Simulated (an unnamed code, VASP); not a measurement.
**Two plane-wave programs on TaO2**

File INCAR:

```
SYSTEM = TaO2
PREC = Accurate
ENCUT = 520
EDIFF = 1E-6
ISMEAR = 0
SIGMA = 0.1
LREAL = .FALSE.
LASPH = .TRUE.
NELM = 120
ALGO = Normal
ISIF = 2
LWAVE = .FALSE.
LCHARG = .FALSE.
LDIPOL = .TRUE.
IDIPOL = 3
DIPOL = 0.5 0.5 0.500
GGA = PE
IVDW = 12
NBANDS = 18
GGA_COMPAT = .FALSE.
NELMDL = -8
```

Contents of KPOINTS:

```
Automatic mesh
0
G
  18 18 1
  0 0 0
```

POSCAR

```
TaO2
1.0
    2.9660000000      0.0000000000      0.0000000000
   -1.4830000000      2.5686313476      0.0000000000
    0.0000000000      0.0000000000     32.0000000000
Ta O
1 2
Direct
    0.0000000000      0.0000000000      0.5000000000
    0.3333333333      0.6666666667      0.5350468750
    0.3333333333      0.6666666667      0.4649531250
```

Input for the unnamed code:

```yaml
crystal:
  lattice:
    - [2.966, 0.0, 0.0]
    - [-1.483, 2.5686313476, 0.0]
    - [0.0, 0.0, 32.0]
  atoms:
    - { symbol: Ta, position: [0.0, 0.0, 0.5] }
    - { symbol: O, position: [0.3333333333, 0.6666666667, 0.535046875] }
    - { symbol: O, position: [0.3333333333, 0.6666666667, 0.464953125] }
  periodic: [true, true, false]
basis:
  ecutwfc: 420
kpoints:
  mp_grid: { grid: [18, 18, 1] }
hamiltonian:
  xc: pbe
  pseudopotentials: { kind: paw, paw: { folder: soft_1 } }
  dispersion: d3bj
scf:
  occupations: { method: gaussian, width: 0.1 }
output:
  forces: true
  stress: true
  eigenvalues: true
```

Alike in both runs: task single point; functional PBE; dispersion D3(BJ); k mesh 18 × 18 × 1; occupations gaussian, width 0.1 eV; no spin polarisation.

|  | VASP | unnamed code |
| --- | --- | --- |
| version | VASP 6.6.1 | unnamed code |
| potentials or method | VASP PAW PBE potentials, release 64 (Ta_pv, O), cutoff 520 eV | scalar-relativistic, plane waves, PAW |
| valence electrons in the cell | 23 | 25 |

VASP gave:

```
gap on the k mesh at the Fermi level (eV) : none
rms of the force components (eV/Å)        : 0.944
```

Task: Estimate the unnamed code's values.

Result: gap on the k mesh at the Fermi level (eV): none; rms of the force components (eV/Å): 0.895.

Atom by atom the forces differ by 0.049 eV/Å (rms over components). A gap of «none» marks a metal or a gap that the smearing closes. VASP's potentials hold 23 valence electrons a cell and the unnamed code's 25, so a difference there can come from the potentials and not from the codes.

Neither program's run includes spin-orbit coupling.

How long it took:

|  | unnamed code | VASP |
| --- | --- | --- |
| wall time | 13 s | not given |
| run on | 1 thread | 1 core |
| processor | Arm Neoverse V2 | Intel Xeon 8259CL |
| launch command | `dft run input.yaml --threads 1 --pin off --max-ram 3072MiB --backend cpu --events-out ev --progress --plain --runs-dir out` | `mpirun -np 1 vasp_std > vasp.out` |

Each time is that of a single run on a shared host, so it is rough. A run may also have computed things that aren't shown. The unnamed code was a development build.
